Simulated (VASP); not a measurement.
# ZrTaTe4 (P-3m1) in VASP: further runs

Runs on ZrTaTe4. Level: LDA+U. Tasks: single point.

Program: VASP 6.6.1. These are calculated values, not measurements. Logs are shortened: lines on timing, memory, paths and dates and some standing lists are left out, and cuts for length are marked.

## 1. The cell of the first run

The structure is trigonal, space group P-3m1 (No. 164). The conventional cell has a = 3.833 Å, b = 3.833 Å, c = 14.508 Å, α = 90.00°, β = 90.00°, γ = 120.00°. Ta (site symmetry -3m) has 6 Te at 2.83 Å and 6 Ta at 3.83 Å within 3.9 Å. Te (site symmetry 3m) has 3 Ta at 2.83 Å and 6 Te at 3.83 Å within 3.9 Å. Te (site symmetry 3m) has 3 Zr at 2.90 Å and 6 Te at 3.83 Å within 3.9 Å. Zr (site symmetry -3m) has 6 Te at 2.90 Å and 6 Zr at 3.83 Å within 3.9 Å.

## 2. Single point, LDA+U, collinear spin, zero start

Input file INCAR:

```
SYSTEM = ZrTaTe4
ALGO     = Normal         ! electronic algorithm
EDIFF    = 1E-6           ! SCF threshold, eV
ENCUT    = 500            ! plane-wave cutoff, eV
GGA_COMPAT= .FALSE.      
ISIF     = 2              ! what is computed and relaxed
ISMEAR   = 0              ! smearing method
ISPIN    = 2              ! spin polarisation
LASPH    = .TRUE.         ! aspherical terms in the spheres
LCHARG   = .FALSE.        ! write CHGCAR
LDAU     = .TRUE.         ! DFT+U
LDAUJ    = 0 0 0        
LDAUL    = 2 -1 -1        ! shell
LDAUPRINT= 1            
LDAUTYPE = 2            
LDAUU    = 1 0 0          ! U, eV
LMAXMIX  = 4              ! l up to which the mixer works
LORBIT   = 11             ! projections on sites
LREAL    = .FALSE.        ! projectors in reciprocal space
LWAVE    = .FALSE.        ! write WAVECAR
MAGMOM   = 0 0 0 0 0 0    ! initial moments
NBANDS   = 36             ! bands
NELM     = 200            ! most SCF steps
PREC     = Accurate       ! precision mode
SIGMA    = 0.05           ! smearing width, eV
```

Input file KPOINTS:

```
k-points
0
G
  6 6 2
  0 0 0
```

Input file POSCAR:

```
ZrTaTe4
1.0
    3.8325258200      0.0000000000      0.0000000000
   -1.9162629100      3.3190647200      0.0000000000
    0.0000000000      0.0000000000     14.5082059000
Ta Te Zr
1 4 1
Direct
    0.0000000000      0.0000000000      0.0000000000
    0.3333333333      0.6666666667      0.8780300000
    0.3333333333      0.6666666667      0.3713200000
    0.6666666667      0.3333333333      0.6286800000
    0.6666666667      0.3333333333      0.1219700000
    0.0000000000      0.0000000000      0.5000000000
```

Potentials or basis: VASP PAW LDA potentials, release 64 (Ta_pv, Te, Zr_sv).

Run with:

```bash
$ cat potpaw_LDA.64/Ta_pv/POTCAR potpaw_LDA.64/Te/POTCAR potpaw_LDA.64/Zr_sv/POTCAR > POTCAR
$ mpirun -np 1 vasp_std > vasp.out
```

OUTCAR:

```text
SYSTEM = ZrTaTe4
   EDIFF = 1E-6
   ENCUT = 500
   ISIF = 2
   ISMEAR = 0
   ISPIN = 2
   LASPH = .TRUE.
   LORBIT = 11
   LREAL = .FALSE.
   NELM = 200
   PREC = Accurate

 ion  position               nearest neighbor table
   1  0.000  0.000  0.000-   2 2.83   5 2.83   5 2.83   2 2.83   5 2.83   2 2.83
   2  0.333  0.667  0.878-   1 2.83   1 2.83   1 2.83
   3  0.333  0.667  0.371-   6 2.90   6 2.90   6 2.90
   4  0.667  0.333  0.629-   6 2.90   6 2.90   6 2.90
   5  0.667  0.333  0.122-   1 2.83   1 2.83   1 2.83
   6  0.000  0.000  0.500-   3 2.90   4 2.90   4 2.90   3 2.90   4 2.90   3 2.90

  LATTYP: Found a hexagonal cell.
 ALAT       =     3.8325258200
 C/A-ratio  =     3.7855468120

  Lattice vectors:

 A1 = (   3.8325258200,   0.0000000000,   0.0000000000)
 A2 = (  -1.9162629100,   3.3190647200,   0.0000000000)
 A3 = (   0.0000000000,   0.0000000000,  14.5082059000)

Analysis of symmetry for initial positions (statically):
=====================================================================
 Subroutine PRICEL returns:
 Original cell was already a primitive cell.

 Routine SETGRP: Setting up the symmetry group for a
 hexagonal supercell.

 Subroutine GETGRP returns: Found 12 space group operations
 (whereof 12 operations were pure point group operations)
 out of a pool of 24 trial point group operations.

The static configuration has the point symmetry D_3d.

Analysis of symmetry for dynamics (positions and initial velocities):
=====================================================================
 Subroutine PRICEL returns:
 Original cell was already a primitive cell.

 Routine SETGRP: Setting up the symmetry group for a
 hexagonal supercell.

 Subroutine GETGRP returns: Found 12 space group operations
 (whereof 12 operations were pure point group operations)
 out of a pool of 24 trial point group operations.

The dynamic configuration has the point symmetry D_3d.

Analysis of structural, dynamic, and magnetic symmetry:
=====================================================================
 Subroutine PRICEL returns:
 Original cell was already a primitive cell.

 Routine SETGRP: Setting up the symmetry group for a
 hexagonal supercell.

 Subroutine GETGRP returns: Found 12 space group operations
 (whereof 12 operations were pure point group operations)
 out of a pool of 24 trial point group operations.
[... 174 lines left out ...]
  o =  0.2834  v =  0.0000  0.0000  0.0000  0.0000  0.0000  0.2059 -0.0000  0.0000  0.9786 -0.0000      0.0000  0.0000  0.0000  0.0000  0.0000  0.0000  0.0000  0.0000  0.0000  0.0000

 number of electron      46.9999999 magnetization      -0.0000511

 Free energy of the ion-electron system (eV)
  ---------------------------------------------------
  ext. energy  EPLUGINS =         0.00000000
  ---------------------------------------------------
  free energy    TOTEN  =       -39.68448341 eV

  energy without entropy =      -39.67974907  energy(sigma->0) =      -39.68211624

 E-fermi :   5.6521     XC(G=0):  -9.6685

 val. band max:        5.5865132010   @ k =   0.0000   0.0000   0.0000
 cond. band min:       5.6740127787   @ k =   0.1667   0.1667   0.0000
 fundamental gap:      0.0874995777
 Fermi energy:         5.6520863316

 spin component 1

 k-point     1 :       0.0000    0.0000    0.0000
  band No.  band energies     occupation
      1     -43.3563      1.00000
      2     -29.8586      1.00000
      3     -29.8586      1.00000
      4     -29.7173      1.00000
      5     -21.5500      1.00000
      6     -21.4816      1.00000
[... 521 lines left out ...]
     34       9.5450      0.00000
     35      10.3679      0.00000
 Fermi energy:         5.6520863316

 spin component 2

 k-point     1 :       0.0000    0.0000    0.0000
  band No.  band energies     occupation
      1     -43.3563      1.00000
      2     -29.8586      1.00000
      3     -29.8586      1.00000
      4     -29.7173      1.00000
      5     -21.5500      1.00000
      6     -21.4816      1.00000
[... 521 lines left out ...]
     34       9.5450      0.00000
     35      10.3679      0.00000
 [bands above 35 left out]

------------------------ aborting loop because EDIFF is reached ----------------------------------------

  FORCE on cell =-STRESS in cart. coord.  units (eV):
  Direction    XX          YY          ZZ          XY          YZ          ZX
  --------------------------------------------------------------------------------------
  -------------------------------------------------------------------------------------
  Total       -4.5106930     -4.5106930     -5.3401532      0.0000000      0.0000000      0.0000000
  in kB      -39.1596976    -39.1596976    -46.3606781      0.0000000      0.0000000      0.0000000
  external PRESSURE =     -41.5600244 kB  Pullay stress =       0.0000000 kB

 VOLUME and BASIS-vectors are now :
 -----------------------------------------------------------------------------
  energy-cutoff  :      500.00
  volume of cell :      184.55
      direct lattice vectors                 reciprocal lattice vectors
     3.832525820  0.000000000  0.000000000     0.260924530  0.150644848  0.000000000
    -1.916262910  3.319064720  0.000000000     0.000000000  0.301289696  0.000000000
     0.000000000  0.000000000 14.508205900     0.000000000  0.000000000  0.068926510

 POSITION                                       TOTAL-FORCE (eV/Angst)
 -----------------------------------------------------------------------------------
      0.00000      0.00000      0.00000         0.000000      0.000000      0.000000
     -0.00000      2.21271     12.73864         0.000000      0.000000      0.387951
     -0.00000      2.21271      5.38719        -0.000000     -0.000000      0.401674
      1.91626      1.10635      9.12102        -0.000000      0.000000     -0.401674
      1.91626      1.10635      1.76957         0.000000      0.000000     -0.387951
      0.00000      0.00000      7.25410         0.000000      0.000000      0.000000
 -----------------------------------------------------------------------------------
    total drift:                               -0.000000     -0.000000      0.000000

  FREE ENERGIE OF THE ION-ELECTRON SYSTEM (eV)
  ---------------------------------------------------
  free  energy   TOTEN  =       -39.6844834122 eV

  energy  without entropy=      -39.6797490663  energy(sigma->0) =      -39.68211624

 total charge

# of ion       s       p       d       tot
------------------------------------------
    1        0.295   6.125   2.235   8.655
    2        1.388   1.978   0.052   3.418
    3        1.382   2.032   0.035   3.448
    4        1.382   2.032   0.035   3.448
    5        1.388   1.978   0.052   3.418
    6        2.162   5.986   1.571   9.720
--------------------------------------------------
tot          7.998  20.130   3.978  32.106

 magnetization (x)

# of ion       s       p       d       tot
------------------------------------------
    1       -0.000  -0.000  -0.000  -0.000
    2        0.000   0.000  -0.000   0.000
    3        0.000   0.000  -0.000   0.000
    4        0.000   0.000  -0.000   0.000
    5        0.000   0.000  -0.000   0.000
    6       -0.000  -0.000  -0.000  -0.000
--------------------------------------------------
tot          0.000   0.000  -0.000  -0.000
```

It took 2.8 min on 1 thread of Oxide Virtual Turin-like, shared host; peak memory 0.3 GiB.

What came out:

```
Free energy                                           : -39.6845 eV
Pressure                                              : -4.2 GPa
Largest force                                         : 0.402 eV/Å
Net moment                                            : 0.00 μB per cell
Valence electrons inside the program's atomic spheres : Ta 8.65; Te 3.42, 3.45 (each value once); Zr 9.72
```

Forces in eV/Å, atoms in the order of the input:
```
Ta   0.000  0.000  0.000
Te   0.000  0.000  0.388
Te   0.000  0.000  0.402
Te   0.000  0.000 -0.402
Te   0.000  0.000 -0.388
Zr   0.000  0.000  0.000
```

Stress tensor (GPa, compression positive):
```
-3.92  0.00  0.00
 0.00 -3.92  0.00
 0.00  0.00 -4.64
```

Eigenvalues of the final occupation matrices:
| site | spin | trace | eigenvalues |
| --- | --- | --- | --- |
| site 1 d | 1 | 1.14 | 0.18 0.20 0.20 0.28 0.28 |
| site 1 d | 2 | 1.14 | 0.18 0.20 0.20 0.28 0.28 |

Caveat: the cell stands under tension; no moment was typed at the start, so none could form; spin-orbit coupling is left out, which moves the levels of the heavy elements; the U is typed as a test and isn't derived for this compound.

## 3. Single point, LDA+U, collinear spin, zero start

Input file INCAR:

```
SYSTEM = ZrTaTe4
ALGO = Normal
EDIFF = 1E-6
ENCUT = 500
GGA = CA
GGA_COMPAT = .FALSE.
ISIF = 2
ISMEAR = 0
ISPIN = 2
LASPH = .TRUE.
LCHARG = .FALSE.
LDAU = .TRUE.
LDAUJ = 0 0 0
LDAUL = 2 -1 -1
LDAUPRINT = 1
LDAUTYPE = 2
LDAUU = 1 0 0
LMAXMIX = 4
LORBIT = 11
LREAL = .FALSE.
LWAVE = .FALSE.
MAGMOM = 0 0 0 0 0 0
NBANDS = 36
NELM = 200
PREC = Accurate
SIGMA = 0.05
```

KPOINTS is that of step 2.

POSCAR is that of step 2.

Potentials or basis: VASP PAW LDA potentials, release 64 (Ta_pv, Te, Zr_sv).

Run with:

```bash
$ cat potpaw_LDA.64/Ta_pv/POTCAR potpaw_LDA.64/Te/POTCAR potpaw_LDA.64/Zr_sv/POTCAR > POTCAR
$ mpirun -np 1 vasp_std > vasp.out
```

It took 3.1 min on 1 thread of Oxide Virtual Turin-like, shared host; peak memory 0.3 GiB.

It converged, with:

| Quantity | Value |
| --- | --- |
| Free energy | -39.6845 eV |
| Pressure | -4.2 GPa |
| Largest force | 0.402 eV/Å |
| Net moment | 0.00 μB per cell |
| Valence electrons inside the program's atomic spheres | Ta 8.65; Te 3.42, 3.45 (each value once); Zr 9.72 |

Forces in eV/Å, atoms in the order of the input:
```
Ta   0.000  0.000  0.000
Te   0.000  0.000  0.388
Te   0.000  0.000  0.402
Te   0.000  0.000 -0.402
Te   0.000  0.000 -0.388
Zr   0.000  0.000  0.000
```

Stress tensor (GPa, compression positive):
```
-3.92  0.00  0.00
 0.00 -3.92  0.00
 0.00  0.00 -4.64
```

Levels at points of the mesh, in eV from the Fermi level:
Spin up:
| k point | band 21 | band 22 | band 23 | band 24 | band 25 | band 26 |
| --- | --- | --- | --- | --- | --- | --- |
| (0.00, 0.00, 0.00) | -0.13 | -0.07 | 0.22 | 0.22 | 0.88 | 0.88 |
| (0.50, 0.00, 0.00) | -1.42 | -1.37 | -0.96 | -0.50 | -0.17 | 1.25 |
| (0.00, 0.00, 0.50) | -0.13 | 0.22 | 0.22 | 0.26 | 0.88 | 0.88 |
| (0.50, 0.00, 0.50) | -1.75 | -1.35 | -0.86 | -0.51 | -0.16 | 1.25 |
Spin down:
```
           k point  band 20  band 21  band 22  band 23  band 24  band 25  band 26  band 27
(0.00, 0.00, 0.00)    -0.13    -0.13    -0.07     0.22     0.22     0.88     0.88     0.90
(0.50, 0.00, 0.00)    -1.87    -1.42    -1.37    -0.96    -0.50    -0.17     1.25     1.50
(0.00, 0.00, 0.50)    -0.13    -0.13     0.22     0.22     0.26     0.88     0.88     0.91
(0.50, 0.00, 0.50)    -1.88    -1.75    -1.35    -0.86    -0.51    -0.16     1.25     1.50
```

Eigenvalues of the final occupation matrices:
```csv
site,spin,trace,eigenvalues
site 1 d,1,1.14,0.18 0.20 0.20 0.28 0.28
site 1 d,2,1.14,0.18 0.20 0.20 0.28 0.28
```

Caveat: the cell stands under tension; no moment was typed at the start, so none could form; spin-orbit coupling is left out, which moves the levels of the heavy elements; the U is typed as a test and isn't derived for this compound.

(Part 1 of 2 ends here.)
